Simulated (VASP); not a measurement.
Wanted: the native input for a VASP 6.6.1 run.

* Task: single point
* Functional: PBEsol
* Potentials or basis: VASP PAW PBE potentials, release 64 (Ti_sv, C)
* Cutoff: 520 eV
* k mesh: 8 × 8 × 8
* Occupations: gaussian, width 0.1 eV
* Spin: no spin polarisation
* Dipole correction: no
* Further INCAR settings: ALGO = Normal; EDIFF = 1e-07; NBANDS = 68

The structure of Ti2C lies in POSCAR:

```
Ti2C
1.0
    0.0000000000      4.2104513302      4.2104513302
    4.2104513302      0.0000000000      4.2104513302
    4.2723291423      4.2723291423     -0.0618778121
Ti C
8 4
Direct
    0.8602046141      0.3798355485      0.3801242889
    0.3798355485      0.3798355485      0.3801242889
    0.3809434887      0.3809434887      0.8571695339
    0.8701644515      0.3897953859      0.8698757111
    0.8701644515      0.8701644515      0.8698757111
    0.3897953859      0.8701644515      0.8698757111
    0.8690565113      0.8690565113      0.3928304661
    0.3798355485      0.8602046141      0.3801242889
    0.6250000000      0.6250000000      0.6250000000
    0.1250000000      0.6250000000      0.6250000000
    0.6250000000      0.6250000000      0.1250000000
    0.6250000000      0.1250000000      0.6250000000
```

This cell differs from its parent crystal: biaxial strain in the a-b plane: -1.5 %, then relaxed in part.

These files were run (other wordings do the same):

INCAR

```
SYSTEM = Ti2C
PREC = Accurate
ENCUT = 520
EDIFF = 1E-7
ISMEAR = 0
SIGMA = 0.1
LREAL = .False.
LASPH = .True.
NELM = 100
ALGO = Normal
ISIF = 2
LWAVE = .False.
LCHARG = .False.
GGA = PS
NBANDS = 68
```

KPOINTS

```
Automatic mesh
0
Gamma
  8 8 8
  0 0 0
```

Potentials or basis: VASP PAW PBE potentials, release 64 (Ti_sv, C).

Command:

```sh
$ cat potpaw_PBE.64/Ti_sv/POTCAR potpaw_PBE.64/C/POTCAR > POTCAR
$ mpirun -np 1 vasp_std > vasp.out
```

Results of the run:

```
Pressure               : 3.9 GPa
Largest force          : 0.027 eV/Å
Band gap on the k mesh : zero (bands 56 and 57 overlap by 0.46 eV)
```

Caveat: the cell differs from its parent crystal (biaxial strain in the a-b plane: -1.5 %, then relaxed in part); the cell stands under pressure; the PAW data sets were made with another functional, which shifts forces and pressure a little.

Wall time 12 min on 1 thread of Intel(R) Xeon(R) 6975P-C (Granite Rapids), with other jobs on the host, peak memory 0.62 GiB.
